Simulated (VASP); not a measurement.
Li2SnHgTe4: single point with PBE

Li2SnHgTe4:

```
Li Hg Sn Te
1.0
    -3.20311    3.20311    6.42947
     3.20311   -3.20311    6.42947
     3.20311    3.20311   -6.42947
Li Hg Sn Te
2 1 1 4
Direct
  0.75000 0.25000 0.50000
  0.25000 0.75000 0.50000
  0.00000 0.00000 0.00000
  0.50000 0.50000 0.00000
  0.87422 0.87422 0.48735
  0.12578 0.61313 0.00000
  0.61313 0.12578 0.00000
  0.38687 0.38687 0.51265
```

```yaml
Program: VASP 6.6.1
Task: single point
Functional: PBE
Potentials_or_basis: VASP PAW PBE potentials, release 64 (Li_sv, Hg, Sn_d, Te)
Cutoff: 520 eV
k_mesh: 6 × 6 × 6
Occupations: gaussian, width 0.01 eV
Spin: no spin polarisation
Dipole_correction: no
Further_INCAR_settings: ALGO = Normal; EDIFF = 1e-07; NBANDS = 38
```

```json
{"Largest force": "0.207 eV/Å", "Band gap on the k mesh": "0.55 eV"}
```

Forces on the atoms (eV/Å):
```
Li   0.000  0.000  0.000
Li   0.000  0.000  0.000
Hg   0.000  0.000  0.000
Sn   0.000  0.000  0.000
Te   0.047  0.047  0.197
Te   0.047 -0.047 -0.197
Te  -0.047  0.047 -0.197
Te  -0.047 -0.047  0.197
```

Levels at points of the mesh, in eV from the valence-band top:
| k point | band 24 | band 25 | band 26 | band 27 | band 28 | band 29 | band 30 | band 31 | band 32 | band 33 |
| --- | --- | --- | --- | --- | --- | --- | --- | --- | --- | --- |
| (0.00, 0.00, 0.00) | -1.41 | -1.41 | -0.16 | 0.00 | 0.00 | 0.55 | 2.34 | 2.90 | 3.68 | 3.68 |
| (0.50, 0.00, 0.00) | -1.16 | -1.05 | -0.93 | -0.76 | -0.60 | 1.79 | 2.72 | 3.26 | 3.50 | 4.35 |
| (0.50, 0.50, 0.00) | -0.92 | -0.77 | -0.49 | -0.37 | -0.31 | 0.62 | 1.91 | 3.62 | 3.80 | 4.33 |
| (0.50, 0.50, 0.50) | -1.13 | -0.99 | -0.99 | -0.69 | -0.69 | 1.19 | 1.94 | 2.52 | 2.52 | 2.61 |

Run time: 6.4 min on 1 thread of AMD EPYC 9R14 (Zen 4), with other jobs on the host, peak memory 0.67 GiB.

Caveat: spin-orbit coupling is left out, which moves the levels of the heavy elements. A k mesh can miss the band edges.
